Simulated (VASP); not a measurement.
# ZnF2 in VASP: single point with PBEsol

Aim: the single point of ZnF2 with PBEsol.

Everything below comes from runs of VASP 6.6.1. Logs are shortened: lines on timing, memory, paths and dates and some standing lists are left out, and cuts for length are marked.

## 1. The cell of the first run

The typed cell holds 6 atoms: a = 4.717 Å, b = 4.716 Å, c = 3.129 Å, α = 90.01°, β = 90.00°, γ = 90.00°.

## 2. Single point, PBEsol

Input file INCAR:

```
SYSTEM = ZnF2
ALGO = Fast ; EDIFF = 1E-6
ENCUT = 520 ; GGA = PS
ISIF = 2 ; ISMEAR = 0
LASPH = .TRUE. ; LCHARG = .TRUE.
LELF = .TRUE. ; LREAL = .FALSE.
LVHAR = .TRUE. ; LWAVE = .FALSE.
NBANDS = 35 ; NELM = 100
PREC = Accurate ; SIGMA = 0.05
```

Input file KPOINTS:

```
k-points
0
G
  6 6 8
  0 0 0
```

Input file POSCAR:

```
ZnF2
1.0
    4.7167781569      0.0000139672      0.0001569516
    0.0000139672      4.7161760854     -0.0003075614
    0.0001040953     -0.0002039846      3.1285781862
Zn F
2 4
Direct
    0.0000001328      0.0000008872      0.0000077777
    0.4999996553      0.4999993842      0.4999954517
    0.3038564730      0.3035550015     -0.0000116843
    0.1961470135      0.8035505887      0.4999832175
    0.6961396269      0.6964474885      0.0000095929
    0.8038570987      0.1964466499      0.5000156444
```

Potentials or basis: VASP PAW PBE potentials, release 64 (Zn, F).

Command:

```sh
$ cat potpaw_PBE.64/Zn/POTCAR potpaw_PBE.64/F/POTCAR > POTCAR
$ mpirun -np 1 vasp_std > vasp.out
```

OUTCAR:

```text
SYSTEM = ZnF2
   EDIFF = 1E-6
   ENCUT = 520
   GGA = PS
   ISIF = 2
   ISMEAR = 0
   LASPH = .TRUE.
   LREAL = .FALSE.
   NELM = 100
   PREC = Accurate

 ion  position               nearest neighbor table
   1  0.000  0.000  0.000-   3 2.03   5 2.03   6 2.04   4 2.04   4 2.04   6 2.04
   2  0.500  0.500  0.500-   4 2.03   6 2.03   3 2.04   5 2.04   5 2.04   3 2.04
   3  0.304  0.304  1.000-   1 2.03   2 2.04   2 2.04
   4  0.196  0.804  0.500-   2 2.03   1 2.04   1 2.04
   5  0.696  0.696  0.000-   1 2.03   2 2.04   2 2.04
   6  0.804  0.196  0.500-   2 2.03   1 2.04   1 2.04

  LATTYP: Found a triclinic cell.
 ALAT       =     3.1285781946
 B/A-ratio  =     1.8088706917
 C/A-ratio  =     1.5076427266
 COS(alpha) =     0.0000417234
 COS(beta)  =     0.0000665474
 COS(gamma) =     0.5527224313

  Lattice vectors:

 A1 = (  -0.0001040953,   0.0002039846,  -3.1285781862)
 A2 = (  -0.0001180625,  -4.7159721008,  -3.1282706248)
 A3 = (  -4.7167781569,  -0.0000139672,  -0.0001569516)

Analysis of symmetry for initial positions (statically):
=====================================================================
 Subroutine PRICEL returns:
 Original cell was already a primitive cell.

 Routine SETGRP: Setting up the symmetry group for a
 triclinic supercell.

 Subroutine GETGRP returns: Found  1 space group operations
 (whereof  1 operations were pure point group operations)
 out of a pool of  2 trial point group operations.

The static configuration has the point symmetry C_1 .

Analysis of symmetry for dynamics (positions and initial velocities):
=====================================================================
 Subroutine PRICEL returns:
 Original cell was already a primitive cell.

 Routine SETGRP: Setting up the symmetry group for a
 triclinic supercell.

 Subroutine GETGRP returns: Found  1 space group operations
 (whereof  1 operations were pure point group operations)
 out of a pool of  2 trial point group operations.

The dynamic configuration has the point symmetry C_1 .

 Subroutine INISYM returns: Found  1 space group operations
 (whereof  1 operations are pure point group operations),
 and found     1 'primitive' translations

----------------------------------------------------------------------------------------

                                     Primitive cell

  volume of cell :      69.5957

  direct lattice vectors                    reciprocal lattice vectors
     4.716778157  0.000013967  0.000156952     0.212009123 -0.000000628 -0.000007054
     0.000013967  4.716176085 -0.000307561    -0.000000628  0.212036189  0.000013825
     0.000104095 -0.000203985  3.128578186    -0.000010636  0.000020845  0.319634015

  length of vectors
     4.716778160  4.716176095  3.128578195     0.212009123  0.212036190  0.319634015

  position of ions in fractional coordinates (direct lattice)
     0.000000133  0.000000887  0.000007778
     0.499999655  0.499999384  0.499995452
     0.303856473  0.303555002  0.999988316
     0.196147014  0.803550589  0.499983218
     0.696139627  0.696447488  0.000009593
     0.803857099  0.196446650  0.500015644

  ion indices of the primitive-cell ions
   primitive index   ion index
                 1           1
                 2           2
                 3           3
                 4           4
                 5           5
                 6           6

----------------------------------------------------------------------------------------

 KPOINTS: k-points

Automatic generation of k-mesh.
 Grid dimensions read from file:
 generate k-points for:    6    6    8

 Generating k-lattice:

  Cartesian coordinates                     Fractional coordinates (reciprocal lattice)
     0.035334854 -0.000000105 -0.000001176     0.166666667  0.000000000  0.000000000
    -0.000000105  0.035339365  0.000002304     0.000000000  0.166666667  0.000000000
    -0.000001329  0.000002606  0.039954252     0.000000000  0.000000000  0.125000000

  Length of vectors
     0.035334854  0.035339365  0.039954252

  Shift w.r.t. Gamma in fractional coordinates (k-lattice)
     0.000000000  0.000000000  0.000000000

 Subroutine IBZKPT returns following result:
 ===========================================

 Found    148 irreducible k-points:

 Following reciprocal coordinates:
            Coordinates               Weight
  0.000000  0.000000  0.000000      1.000000
  0.166667  0.000000  0.000000      2.000000
  0.333333  0.000000  0.000000      2.000000
  0.500000 -0.000000  0.000000      1.000000
  0.000000  0.166667  0.000000      2.000000
  0.166667  0.166667 -0.000000      2.000000
[... 16 lines left out ...]
  0.333333  0.000000  0.125000      2.000000
  0.500000 -0.000000  0.125000      2.000000
 [... further k-points ...]
   k-points           NKPTS =    148   k-points in BZ     NKDIM =    148   number of bands    NBANDS=     35
   number of dos      NEDOS =    301   number of ions     NIONS =      6
   total plane-waves  NPLWV =  31104
   dimension x,y,z NGX =    36 NGY =   36 NGZ =   24
   dimension x,y,z NGXF=    72 NGYF=   72 NGZF=   48
   ions per type =               2   4
   NGX,Y,Z   is equivalent  to a cutoff of  12.69, 12.69, 12.75 a.u.
   NGXF,Y,Z  is equivalent  to a cutoff of  25.38, 25.38, 25.51 a.u.
 SYSTEM =  ZnF2
   PREC   = accura    normal or accurate (medium, high low for compatibility)
   ISTART =      0    job   : 0-new  1-cont  2-samecut
   ICHARG =      2    charge: 1-file 2-atom 10-const
   ISPIN  =      1    spin polarized calculation?
   LNONCOLLINEAR =      F non collinear calculations
   LSORBIT =      F    spin-orbit coupling
   LASPH  =      T    aspherical Exc in radial PAW
   ENCUT  =  520.0 eV  38.22 Ry    6.18 a.u.   8.77  8.77  5.82*2*pi/ulx,y,z
   NELM   =    100;   NELMIN=  2; NELMDL= -5     # of ELM steps
   EDIFF  = 0.1E-05   stopping-criterion for ELM
   LREAL  =      F    real-space projection
   EDIFFG = 0.1E-04   stopping-criterion for IOM
   NSW    =      0    number of steps for IOM
   IBRION =     -1    ionic relax: 0-MD 1-quasi-New 2-CG
   NFREE  =      0    steps in history (QN), initial steepest desc. (CG)
   ISIF   =      2    stress and relaxation
   ISYM   =      2    0-nonsym 1-usesym 2-fastsym
   POTIM  = 0.5000    time-step for ionic-motion
   TEBEG  =    0.0;   TEEND  =   0.0 temperature during run
   PSTRESS=    0.0 pullay stress
   NELECT =      52.0000    total number of electrons
   NUPDOWN=      -1.0000    fix difference up-down
   EMIN   =  10.00;   EMAX   =-10.00  energy-range for DOS
   EFERMI =   0.00;   METHOD = LEGACY
   ISMEAR =     0;   SIGMA  =   0.05  broadening in eV -4-tet -1-fermi 0-gaus
   EFERMI_NEDOS =   21; number of points for ismear=-14 and -15
   IALGO  =     68    algorithm
   IMIX   =      4    mixing-type and parameters
     AMIX     =   0.40;   BMIX     =  1.00
     AMIX_MAG =   1.60;   BMIX_MAG =  1.00
  volume/ion in A,a.u.               =      11.60        78.28
  Fermi-wavevector in a.u.,A,eV,Ry     =   1.485531  2.807247 30.025378  2.206803
  Thomas-Fermi vector in A             =   2.598931
   LORBIT       =      0    0 simple, 1 ext, 2 COOP (PROOUT), +10 PAW based schemes
   GGA     = PS    functional components
   LHFCALC =     F    Hartree Fock is set to
   AEXX    =    0.0000 exact exchange contribution
   IVDW    =     0    specifies the selected vdW correction
   LEPSILON=     F    determine dielectric tensor
   LRPA    =     F    only Hartree local field effects (RPA)
 non-spin polarized calculation
 RMM-DIIS sequential band-by-band and
 Gauss-broadening in eV      SIGMA  =   0.05
  energy-cutoff  :      520.00
  volume of cell :       69.60
 maximum number of plane-waves:      1903
   NGX = 17   NGY = 17   NGZ = 11

 number of electron      51.9999957 magnetization

 Free energy of the ion-electron system (eV)
  ---------------------------------------------------
  ext. energy  EPLUGINS =         0.00000000
  ---------------------------------------------------
  free energy    TOTEN  =       -24.71160889 eV

  energy without entropy =      -24.71160889  energy(sigma->0) =      -24.71160889

 E-fermi :  -1.0062     XC(G=0): -10.5326

 val. band max:       -1.2887424572   @ k =   0.0000   0.0000   0.0000
 cond. band min:       2.0757882397   @ k =   0.0000   0.0000   0.0000
 fundamental gap:      3.3645306970
 Fermi energy:        -1.0062218669

 k-point     1 :       0.0000    0.0000    0.0000
  band No.  band energies     occupation
      1     -23.0558      2.00000
      2     -22.2636      2.00000
      3     -22.2633      2.00000
      4     -22.2325      2.00000
      5      -7.5827      2.00000
      6      -6.6591      2.00000
[... 27 lines left out ...]
     34      13.5203      0.00000
     35      13.5235      0.00000

 k-point     2 :       0.1667    0.0000    0.0000
  band No.  band energies     occupation
      1     -23.0126      2.00000
      2     -22.3629      2.00000
      3     -22.2545      2.00000
      4     -22.1910      2.00000
      5      -7.4480      2.00000
      6      -6.6190      2.00000
[... 27 lines left out ...]
     34      14.1135      0.00000
     35      14.1186      0.00000

 k-point     3 :       0.3333    0.0000    0.0000
  band No.  band energies     occupation
      1     -22.8911      2.00000
      2     -22.5282      2.00000
      3     -22.2303      2.00000
      4     -22.1827      2.00000
      5      -7.0885      2.00000
      6      -6.5470      2.00000
[... 27 lines left out ...]
     34      14.7176      0.00000
     35      14.9923      0.00000

 k-point     4 :       0.5000   -0.0000    0.0000
  band No.  band energies     occupation
      1     -22.7176      2.00000
      2     -22.7176      2.00000
      3     -22.2018      2.00000
      4     -22.2018      2.00000
      5      -6.6771      2.00000
      6      -6.6771      2.00000
[... 27 lines left out ...]
     34      14.1282      0.00000
     35      15.2445      0.00000

 k-point     5 :       0.0000    0.1667    0.0000
  band No.  band energies     occupation
      1     -23.0126      2.00000
      2     -22.3630      2.00000
      3     -22.2542      2.00000
      4     -22.1912      2.00000
      5      -7.4481      2.00000
      6      -6.6190      2.00000
[... 638 lines left out ...]
 k-point    22 :       0.1667    0.0000    0.1250
  band No.  band energies     occupation
      1     -22.9615      2.00000
      2     -22.3516      2.00000
      3     -22.2486      2.00000
      4     -22.1962      2.00000
      5      -7.3274      2.00000
      6      -6.5603      2.00000
[... 27 lines left out ...]
     34      13.5064      0.00000
     35      13.7162      0.00000

 k-point    23 :       0.3333    0.0000    0.1250
  band No.  band energies     occupation
      1     -22.8467      2.00000
      2     -22.5053      2.00000
      3     -22.2283      2.00000
      4     -22.1880      2.00000
      5      -6.9828      2.00000
      6      -6.4655      2.00000
[... 27 lines left out ...]
     34      13.8263      0.00000
     35      14.0211      0.00000

 k-point    24 :       0.5000   -0.0000    0.1250
  band No.  band energies     occupation
      1     -22.6828      2.00000
      2     -22.6828      2.00000
      3     -22.2040      2.00000
      4     -22.2040      2.00000
      5      -6.5789      2.00000
      6      -6.5787      2.00000
[... 27 lines left out ...]
     34      13.6187      0.00000
     35      14.8967      0.00000

 [... further k-points ...]
[... 5 lines left out ...]
  --------------------------------------------------------------------------------------
  -------------------------------------------------------------------------------------
  Total        0.2039967      0.2033893      0.3397381     -0.0002759      0.0020694     -0.0011410
  in kB        4.6962507      4.6822664      7.8211810     -0.0063522      0.0476409     -0.0262681
  external PRESSURE =       5.7332327 kB  Pullay stress =       0.0000000 kB

 VOLUME and BASIS-vectors are now :
 -----------------------------------------------------------------------------
  energy-cutoff  :      520.00
  volume of cell :       69.60
      direct lattice vectors                 reciprocal lattice vectors
     4.716778157  0.000013967  0.000156952     0.212009123 -0.000000628 -0.000007054
     0.000013967  4.716176085 -0.000307561    -0.000000628  0.212036189  0.000013825
     0.000104095 -0.000203985  3.128578186    -0.000010636  0.000020845  0.319634015

 POSITION                                       TOTAL-FORCE (eV/Angst)
 -----------------------------------------------------------------------------------
      0.00000      0.00000      0.00002         0.000033     -0.000126     -0.000214
      2.35845      2.35799      1.56420         0.000050     -0.000012      0.000091
      1.43333      1.43142      3.12850        -0.006617     -0.006513     -0.000017
      0.92525      3.78959      1.56402         0.006332     -0.006188     -0.000021
      3.28355      3.28458     -0.00007         0.006723      0.006477     -0.000075
      3.79167      0.92639      1.56440        -0.006521      0.006363      0.000237
 -----------------------------------------------------------------------------------
    total drift:                                0.000011      0.000003      0.000016

  FREE ENERGIE OF THE ION-ELECTRON SYSTEM (eV)
  ---------------------------------------------------
  free  energy   TOTEN  =       -24.7116088940 eV

  energy  without entropy=      -24.7116088940  energy(sigma->0) =      -24.71160889
```

Run time: 4 min. Hardware: 1 thread of Intel Xeon Platinum 8488C (Sapphire Rapids), shared host; peak memory 0.37 GiB.

What came out:

```
Free energy            : -24.7116 eV
Pressure               : 0.6 GPa
Largest force          : 0.009 eV/Å
Band gap on the k mesh : 3.36 eV
```

Forces on the atoms (eV/Å):
```
Zn   0.000  0.000  0.000
Zn   0.000  0.000  0.000
F   -0.007 -0.007  0.000
F    0.006 -0.006  0.000
F    0.007  0.006  0.000
F   -0.007  0.006  0.000
```

Stress tensor (GPa, compression positive):
```
0.47 0.00 0.00
0.00 0.47 0.00
0.00 0.00 0.78
```

Caveat: the PAW data sets were made with another functional, which shifts forces and pressure a little. A k mesh can miss the band edges.
